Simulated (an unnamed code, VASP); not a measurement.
One calculation of HfN, two programs

```
CELL_PARAMETERS angstrom
3.19335 0.00000 0.00000
-1.59667 2.76552 0.00000
0.00000 0.00000 25.27669
ATOMIC_POSITIONS crystal
N 0.33333 0.66667 0.29672
N 0.00000 0.00000 0.39833
N 0.00000 0.00000 0.60167
N 0.66667 0.33333 0.70328
Hf 0.66667 0.33333 0.34752
Hf 0.33333 0.66667 0.45027
Hf 0.66667 0.33333 0.54973
Hf 0.33333 0.66667 0.65248
```

Alike in both runs: task single point; functional r2SCAN; k mesh 12 × 12 × 1; occupations gaussian, width 0.1 eV; no spin polarisation.

|  | VASP | unnamed code |
| --- | --- | --- |
| version | VASP 6.6.1 | unnamed code |
| potentials or method | VASP PAW PBE potentials, release 64 (N, Hf_pv) | scalar-relativistic, plane waves, PAW |
| plane-wave cutoff (eV) | 580 | 500 |
| valence electrons in the cell | 60 | 124 |

|  | VASP | unnamed code | unnamed code less VASP |
| --- | --- | --- | --- |
| gap on the k mesh at the Fermi level (eV) | none | none | - |
| rms of the force components (eV/Å) | 2.573 | 2.565 | -0.0077 |
| work function, face that differs most (eV) | 8.47 | 8.44 | -0.028 |

VASP's potentials were made for PBE, not for r2SCAN. A gap of «none» marks a metal or a gap that the smearing closes. VASP's potentials hold 60 valence electrons a cell and the unnamed code's 124, so a difference there can come from the potentials and not from the codes. The unnamed code's warnings: xc potential rough in thin density.

Spin-orbit coupling is off throughout.

Run times:

- unnamed code: 142 s of wall time on 1 thread of an Intel Xeon at 2.7 GHz, started by `dft run input.yaml --threads 1 --pin off --max-ram 2560MiB --backend cpu --events-out ev --progress --plain --runs-dir out`.

Each run was timed once on a shared host, so it is rough. A run may also have computed things that aren't shown. The unnamed code was a development build. These times show the scale of the cost.
